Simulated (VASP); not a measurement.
# HfTeSe5 (I-4m2) in VASP: single point with PBE

Aim: the single point of HfTeSe5 with PBE.

All numbers are computed with VASP 6.6.1; they aren't measurements. Logs are shortened: lines on timing, memory, paths and dates and some standing lists are left out, and cuts for length are marked.

## (1) The cell of the first run

It takes space group I-4m2 (No. 119, tetragonal). The conventional cell has a = 7.171 Å, b = 7.171 Å, c = 6.977 Å, α = 90.00°, β = 90.00°, γ = 90.00°. Hf (site symmetry -4m2) has 4 Se at 2.60 Å within 3.4 Å. Within 4.1 Å of Te (site symmetry -4m2) lie 10 Se at 3.08 to 3.49 Å and 4 Hf at 3.99 Å. Se (site symmetry 2) has 1 Hf at 2.60 Å and 2 Te at 3.08 Å and 6 Se at 3.08 to 3.49 Å within 3.5 Å. Within 4.1 Å of Se (site symmetry -4m2) lie 8 Se at 3.08 Å and 2 Te at 3.49 Å and 4 Hf at 3.99 Å.

The cell was generated, and may not be a known phase.

## (2) Single point, PBE

The input, INCAR:

```
SYSTEM = HfTeSe5
PREC = Accurate ; ENCUT = 500
EDIFF = 1E-6 ; ISMEAR = 0
SIGMA = 0.15 ; LREAL = .FALSE.
LASPH = .TRUE. ; NELM = 120
ALGO = Normal ; ISIF = 2
LWAVE = .FALSE. ; LCHARG = .FALSE.
GGA = PE ; NBANDS = 32
GGA_COMPAT = .FALSE.
```

The input, KPOINTS:

```
Automatic mesh
0
G
  3 3 3
  0 0 0
```

The input, POSCAR:

```
HfTeSe5
1.0
   -3.5854374943      3.5854374943      3.4883179361
    3.5854374943     -3.5854374943      3.4883179361
    3.5854374943      3.5854374943     -3.4883179361
Hf Te Se
1 1 5
Direct
    0.0000000000      0.0000000000      0.0000000000
    0.2500000000      0.7500000000      0.5000000000
    0.7432944954      0.7432944954      0.4865889909
    0.2567055046      0.2567055046      0.5134110091
    0.2567055046      0.7432944954      0.0000000000
    0.7432944954      0.2567055046      0.0000000000
    0.7500000000      0.2500000000      0.5000000000
```

Potentials or basis: VASP PAW PBE potentials, release 64 (Hf_pv, Te, Se).

Launch:

```console
$ cat potpaw_PBE.64/Hf_pv/POTCAR potpaw_PBE.64/Te/POTCAR potpaw_PBE.64/Se/POTCAR > POTCAR
$ mpirun -np 1 vasp_std > vasp.out
```

OUTCAR:

```text
SYSTEM = HfTeSe5
   PREC = Accurate
   ENCUT = 500
   EDIFF = 1E-6
   ISMEAR = 0
   LREAL = .FALSE.
   LASPH = .TRUE.
   NELM = 120
   ISIF = 2
   GGA = PE

 ion  position               nearest neighbor table
   1  0.000  0.000  0.000-   4 2.60   3 2.60   6 2.60   5 2.60
   2  0.250  0.750  0.500-   3 3.08   4 3.08   6 3.08   5 3.08   5 3.08   6 3.08   3 3.08   4 3.08

   3  0.743  0.743  0.487-   1 2.60   2 3.08   2 3.08
   4  0.257  0.257  0.513-   1 2.60   2 3.08   2 3.08
   5  0.257  0.743  0.000-   1 2.60   2 3.08   2 3.08
   6  0.743  0.257  0.000-   1 2.60   2 3.08   2 3.08
   7  0.750  0.250  0.500-

  LATTYP: Found a body centered tetragonal cell.
 ALAT       =     7.1708749886
 C/A-ratio  =     0.9729127733

  Lattice vectors:

 A1 = (  -3.5854374943,   3.5854374943,   3.4883179361)
 A2 = (   3.5854374943,  -3.5854374943,   3.4883179361)
 A3 = (   3.5854374943,   3.5854374943,  -3.4883179361)

Analysis of symmetry for initial positions (statically):
=====================================================================
 Subroutine PRICEL returns:
 Original cell was already a primitive cell.

 Routine SETGRP: Setting up the symmetry group for a
 body centered tetragonal supercell.

 Subroutine GETGRP returns: Found  8 space group operations
 (whereof  8 operations were pure point group operations)
 out of a pool of 16 trial point group operations.

The static configuration has the point symmetry D_2d.

Analysis of symmetry for dynamics (positions and initial velocities):
=====================================================================
 Subroutine PRICEL returns:
 Original cell was already a primitive cell.

 Routine SETGRP: Setting up the symmetry group for a
 body centered tetragonal supercell.

 Subroutine GETGRP returns: Found  8 space group operations
 (whereof  8 operations were pure point group operations)
 out of a pool of 16 trial point group operations.

The dynamic configuration has the point symmetry D_2d.

 Subroutine INISYM returns: Found  8 space group operations
 (whereof  8 operations are pure point group operations),
 and found     1 'primitive' translations

----------------------------------------------------------------------------------------

                                     Primitive cell

  volume of cell :     179.3744

  direct lattice vectors                    reciprocal lattice vectors
    -3.585437494  3.585437494  3.488317936     0.000000000  0.139452996  0.143335559
     3.585437494 -3.585437494  3.488317936     0.139452996  0.000000000  0.143335559
     3.585437494  3.585437494 -3.488317936     0.139452996  0.139452996  0.000000000

  length of vectors
     6.154598774  6.154598774  6.154598774     0.199980550  0.199980550  0.197216318

  position of ions in fractional coordinates (direct lattice)
     0.000000000  0.000000000  0.000000000
     0.250000000  0.750000000  0.500000000
     0.743294495  0.743294495  0.486588991
     0.256705505  0.256705505  0.513411009
     0.256705505  0.743294495  0.000000000
     0.743294495  0.256705505  0.000000000
     0.750000000  0.250000000  0.500000000

  ion indices of the primitive-cell ions
   primitive index   ion index
                 1           1
                 2           2
                 3           3
                 4           4
                 5           5
                 6           6
                 7           7

----------------------------------------------------------------------------------------

 KPOINTS: Automatic mesh

Automatic generation of k-mesh.
 Grid dimensions read from file:
 generate k-points for:    3    3    3

 Generating k-lattice:

  Cartesian coordinates                     Fractional coordinates (reciprocal lattice)
     0.000000000  0.046484332  0.047778520     0.333333333  0.000000000  0.000000000
     0.046484332  0.000000000  0.047778520     0.000000000  0.333333333  0.000000000
     0.046484332  0.046484332  0.000000000     0.000000000  0.000000000  0.333333333

  Length of vectors
     0.066660183  0.066660183  0.065738773

  Shift w.r.t. Gamma in fractional coordinates (k-lattice)
     0.000000000  0.000000000  0.000000000

 Subroutine IBZKPT returns following result:
 ===========================================

 Found      6 irreducible k-points:

 Following reciprocal coordinates:
            Coordinates               Weight
  0.000000  0.000000  0.000000      1.000000
  0.333333  0.000000  0.000000      8.000000
  0.333333  0.333333  0.000000      8.000000
 -0.333333  0.333333  0.000000      4.000000
 -0.333333  0.333333  0.333333      4.000000
 -0.333333 -0.333333  0.333333      2.000000
   k-points           NKPTS =      6   k-points in BZ     NKDIM =      6   number of bands    NBANDS=     32
   number of dos      NEDOS =    301   number of ions     NIONS =      7
   total plane-waves  NPLWV = 110592
   dimension x,y,z NGX =    48 NGY =   48 NGZ =   48
   dimension x,y,z NGXF=    96 NGYF=   96 NGZF=   96
   ions per type =               1   1   5
   NGX,Y,Z   is equivalent  to a cutoff of  12.97, 12.97, 12.97 a.u.
   NGXF,Y,Z  is equivalent  to a cutoff of  25.93, 25.93, 25.93 a.u.
 SYSTEM =  HfTeSe5
   PREC   = accura    normal or accurate (medium, high low for compatibility)
   ISTART =      0    job   : 0-new  1-cont  2-samecut
   ICHARG =      2    charge: 1-file 2-atom 10-const
   ISPIN  =      1    spin polarized calculation?
   LNONCOLLINEAR =      F non collinear calculations
   LSORBIT =      F    spin-orbit coupling
   LASPH  =      T    aspherical Exc in radial PAW
   ENCUT  =  500.0 eV  36.75 Ry    6.06 a.u.  11.22 11.22 11.22*2*pi/ulx,y,z
   NELM   =    120;   NELMIN=  2; NELMDL= -5     # of ELM steps
   EDIFF  = 0.1E-05   stopping-criterion for ELM
   LREAL  =      F    real-space projection
   EDIFFG = 0.1E-04   stopping-criterion for IOM
   NSW    =      0    number of steps for IOM
   IBRION =     -1    ionic relax: 0-MD 1-quasi-New 2-CG
   NFREE  =      0    steps in history (QN), initial steepest desc. (CG)
   ISIF   =      2    stress and relaxation
   ISYM   =      2    0-nonsym 1-usesym 2-fastsym
   POTIM  = 0.5000    time-step for ionic-motion
   TEBEG  =    0.0;   TEEND  =   0.0 temperature during run
   PSTRESS=    0.0 pullay stress
   NELECT =      46.0000    total number of electrons
   NUPDOWN=      -1.0000    fix difference up-down
   EMIN   =  10.00;   EMAX   =-10.00  energy-range for DOS
   EFERMI =   0.00;   METHOD = LEGACY
   ISMEAR =     0;   SIGMA  =   0.15  broadening in eV -4-tet -1-fermi 0-gaus
   EFERMI_NEDOS =   21; number of points for ismear=-14 and -15
   IALGO  =     38    algorithm
   IMIX   =      4    mixing-type and parameters
     AMIX     =   0.40;   BMIX     =  1.00
     AMIX_MAG =   1.60;   BMIX_MAG =  1.00
  volume/ion in A,a.u.               =      25.62       172.93
  Fermi-wavevector in a.u.,A,eV,Ry     =   1.040097  1.965499 14.718816  1.081802
  Thomas-Fermi vector in A             =   2.174658
   LORBIT       =      0    0 simple, 1 ext, 2 COOP (PROOUT), +10 PAW based schemes
   GGA     = PE    functional components
   LHFCALC =     F    Hartree Fock is set to
   AEXX    =    0.0000 exact exchange contribution
   IVDW    =     0    specifies the selected vdW correction
   LEPSILON=     F    determine dielectric tensor
   LRPA    =     F    only Hartree local field effects (RPA)
 non-spin polarized calculation
 Gauss-broadening in eV      SIGMA  =   0.15
  energy-cutoff  :      500.00
  volume of cell :      179.37
 maximum number of plane-waves:      4573
 NGX is ok and might be reduce to    48

 number of electron      46.0000000 magnetization

 Free energy of the ion-electron system (eV)
  ---------------------------------------------------
  ext. energy  EPLUGINS =         0.00000000
  ---------------------------------------------------
  free energy    TOTEN  =       -29.83283914 eV

  energy without entropy =      -29.81088051  energy(sigma->0) =      -29.82185982

 E-fermi :   4.2662     XC(G=0):  -9.6195

 val. band max:        4.1300641833   @ k =   0.0000   0.0000   0.0000
 cond. band min:       4.3206152896   @ k =  -0.3333   0.3333   0.3333
 fundamental gap:      0.1905511063
 Fermi energy:         4.2661651170

 k-point     1 :       0.0000    0.0000    0.0000
  band No.  band energies     occupation
      1     -28.0094      2.00000
      2     -27.5167      2.00000
      3     -27.5167      2.00000
      4     -10.3467      2.00000
      5      -8.1900      2.00000
      6      -7.8596      2.00000
[... 24 lines left out ...]
     31       7.2304      0.00000
     32       7.2304      0.00000

 k-point     2 :       0.3333    0.0000    0.0000
  band No.  band energies     occupation
      1     -28.0095      2.00000
      2     -27.5168      2.00000
      3     -27.5168      2.00000
      4      -9.8771      2.00000
      5      -8.6437      2.00000
      6      -8.2202      2.00000
[... 24 lines left out ...]
     31       7.1898      0.00000
     32       8.0230      0.00000

 k-point     3 :       0.3333    0.3333    0.0000
  band No.  band energies     occupation
      1     -28.0095      2.00000
      2     -27.5169      2.00000
      3     -27.5168      2.00000
      4      -9.3477      2.00000
      5      -8.9713      2.00000
      6      -8.6317      2.00000
[... 24 lines left out ...]
     31       7.2148      0.00000
     32       8.0643      0.00000

 k-point     4 :      -0.3333    0.3333    0.0000
  band No.  band energies     occupation
      1     -28.0095      2.00000
      2     -27.5169      2.00000
      3     -27.5167      2.00000
      4      -9.9249      2.00000
      5      -8.5783      2.00000
      6      -8.0658      2.00000
[... 24 lines left out ...]
     31       7.4406      0.00000
     32       7.9775      0.00000

 k-point     5 :      -0.3333    0.3333    0.3333
  band No.  band energies     occupation
      1     -28.0095      2.00000
      2     -27.5169      2.00000
      3     -27.5169      2.00000
      4      -9.4937      2.00000
      5      -8.5358      2.00000
      6      -8.5169      2.00000
[... 24 lines left out ...]
     31       6.5841      0.00000
     32       9.4128      0.00000

 k-point     6 :      -0.3333   -0.3333    0.3333
  band No.  band energies     occupation
      1     -28.0095      2.00000
      2     -27.5169      2.00000
      3     -27.5169      2.00000
      4      -9.4195      2.00000
      5      -8.4372      2.00000
      6      -8.4372      2.00000
[... 24 lines left out ...]
     31       6.4897      0.00000
     32       8.3913      0.00000

------------------------ aborting loop because EDIFF is reached ----------------------------------------

  FORCE on cell =-STRESS in cart. coord.  units (eV):
  Direction    XX          YY          ZZ          XY          YZ          ZX
  --------------------------------------------------------------------------------------
  -------------------------------------------------------------------------------------
  Total       -0.3084522     -0.3084522      0.0896741      0.0000000      0.0000000      0.0000000
  in kB       -2.7551050     -2.7551050      0.8009721      0.0000000      0.0000000      0.0000000
  external PRESSURE =      -1.5697460 kB  Pullay stress =       0.0000000 kB

 VOLUME and BASIS-vectors are now :
 -----------------------------------------------------------------------------
  energy-cutoff  :      500.00
  volume of cell :      179.37
      direct lattice vectors                 reciprocal lattice vectors
    -3.585437494  3.585437494  3.488317936     0.000000000  0.139452996  0.143335559
     3.585437494 -3.585437494  3.488317936     0.139452996  0.000000000  0.143335559
     3.585437494  3.585437494 -3.488317936     0.139452996  0.139452996  0.000000000

 POSITION                                       TOTAL-FORCE (eV/Angst)
 -----------------------------------------------------------------------------------
      0.00000      0.00000      0.00000        -0.000000      0.000000     -0.000000
      3.58544     -0.00000      1.74416        -0.000000      0.000000     -0.000000
      1.74463      1.74463      3.48832         0.008278      0.008278     -0.000000
      1.84080      1.84080      0.00000        -0.008278     -0.008278      0.000000
      1.74463     -1.74463      3.48832         0.008278     -0.008278     -0.000000
     -1.74463      1.74463      3.48832        -0.008278      0.008278     -0.000000
     -0.00000      3.58544      1.74416        -0.000000     -0.000000     -0.000000
 -----------------------------------------------------------------------------------
    total drift:                                0.000000     -0.000000      0.000000

  FREE ENERGIE OF THE ION-ELECTRON SYSTEM (eV)
  ---------------------------------------------------
  free  energy   TOTEN  =       -29.8328391425 eV

  energy  without entropy=      -29.8108805066  energy(sigma->0) =      -29.82185982
```

Wall time 48 s (1 thread of Intel Xeon 8481C, shared host); peak memory 0.34 GiB.

Results:

```yaml
Free_energy: -29.8328 eV
Pressure: -0.2 GPa
Largest_force: 0.012 eV/Å
Band_gap_on_the_k_mesh: zero (bands 23 and 24 overlap by 0.75 eV)
```

Forces on the atoms (eV/Å):
```
Hf   0.000  0.000  0.000
Te   0.000  0.000  0.000
Se   0.008  0.008  0.000
Se  -0.008 -0.008  0.000
Se   0.008 -0.008  0.000
Se  -0.008  0.008  0.000
Se   0.000  0.000  0.000
```

Caveat: the k points lie up to 0.42 Å⁻¹ apart, too coarse for converged energies and pressures of a metal; spin-orbit coupling is left out, which moves the levels of the heavy elements.

The gap in the log of VASP goes by the Fermi energy; the results here count the filled bands.